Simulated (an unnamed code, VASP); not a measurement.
## One calculation of Si, two programs

```
Si
1.0
    -2.35144    2.35144    1.31809
     2.35144   -2.35144    1.31809
     2.35144    2.35144   -1.31809
Si
2
Cartesian
  2.3514 0.0000 0.6590
  0.0000 0.0000 1.3181
```

Change from the starting cell: volume scaled by 0.975, PAW files.

Alike in both runs: task electric field gradients; functional r2SCAN; k mesh 16 × 16 × 16; occupations fermi-dirac, width 0.08 eV; no spin polarisation.

|  | VASP | unnamed code |
| --- | --- | --- |
| version | VASP 6.6.1 | unnamed code |
| potentials or method | VASP PAW PBE potentials, release 64 (Si) | PAW with the unnamed code's default frozen-core files, scalar-relativistic |
| plane-wave cutoff (eV) | 520 | 500 |
| valence electrons in the cell | 8 | 8 |

|  | VASP | unnamed code | unnamed code less VASP |
| --- | --- | --- | --- |
| pressure (GPa) | 5.7 | 5.8 | +0.12 |
| traceless stress, the component that is largest in VASP (GPa) | -0.82 | -0.92 | -0.104 |
| size of Vzz on the site where it differs most (V/Å²) | 21.3 | 21.0 | -0.30 |

VASP's potentials were made for PBE, not for r2SCAN. With one functional, cell and mesh, what is left measures potentials, basis and numerics.

Run times:

- unnamed code: 14 s of wall time on 1 thread of an Intel Xeon Platinum 8259CL (Skylake/Cascade Lake), started by `dft run input.yaml --threads 1 --pin off --max-ram 2048MiB --backend cpu --events-out ev --progress --plain --runs-dir out`.

Each run was timed once on a shared host, so it is rough. A time includes anything else that the run computed. The unnamed code was a development build.
